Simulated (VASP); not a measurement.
# AlGa3N2: single point with PBE

The system is AlGa3N2.

```xyz
6
Lattice="4.9981 0.0000 0.0000 -2.4990 4.3285 0.0000 0.0000 0.0000 7.0041" Properties=species:S:1:pos:R:3 pbc="T T T"
Al    0.0000    0.0000    2.5089
Ga    0.0000    0.0000    6.0109
Ga    0.0000    2.8856    6.0110
Ga    2.4990    1.4428    6.0110
N     0.0000    0.0000    0.8031
N     0.0000    0.0000    4.2147
```

The cell was generated, and may not be a known phase.

```yaml
Program: VASP 6.6.1
Task: single point
Functional: PBE
Potentials_or_basis: VASP PAW PBE potentials, release 64 (Al, Ga_d, N)
Cutoff: 600 eV
k_mesh: 3 × 3 × 2
Occupations: gaussian, width 0.15 eV
Spin: no spin polarisation
```

```json
{
 "Pressure": "0.0 GPa",
 "Largest force": "0.061 eV/Å",
 "Band gap on the k mesh": "zero (bands 26 and 27 overlap by 0.09 eV)"
}
```

Forces in eV/Å, atoms in the order of the input:
```
Al   0.000  0.000  0.000
Ga   0.000  0.000 -0.001
Ga   0.000  0.000  0.000
Ga   0.000  0.000  0.000
N    0.000  0.000 -0.061
N    0.000  0.000  0.061
```

Stress tensor (GPa, compression positive):
```
 0.05  0.00  0.00
 0.00  0.05  0.00
 0.00  0.00 -0.09
```

Levels at points of the mesh, in eV from the Fermi level:
| k point | band 24 | band 25 | band 26 | band 27 | band 28 | band 29 |
| --- | --- | --- | --- | --- | --- | --- |
| (0.00, 0.00, 0.00) | -1.44 | -1.44 | -0.03 | -0.03 | 0.26 | 0.74 |
| (0.00, 0.00, 0.50) | -1.92 | -1.60 | -0.56 | -0.02 | -0.02 | 1.91 |

It took 54 s on 1 thread of Intel(R) Xeon(R) Processor (Emerald Rapids), on a shared host, peak memory 0.29 GiB.

Caveat: the k points lie up to 0.48 Å⁻¹ apart; semilocal functionals underestimate gaps, and a narrow one can read as zero.
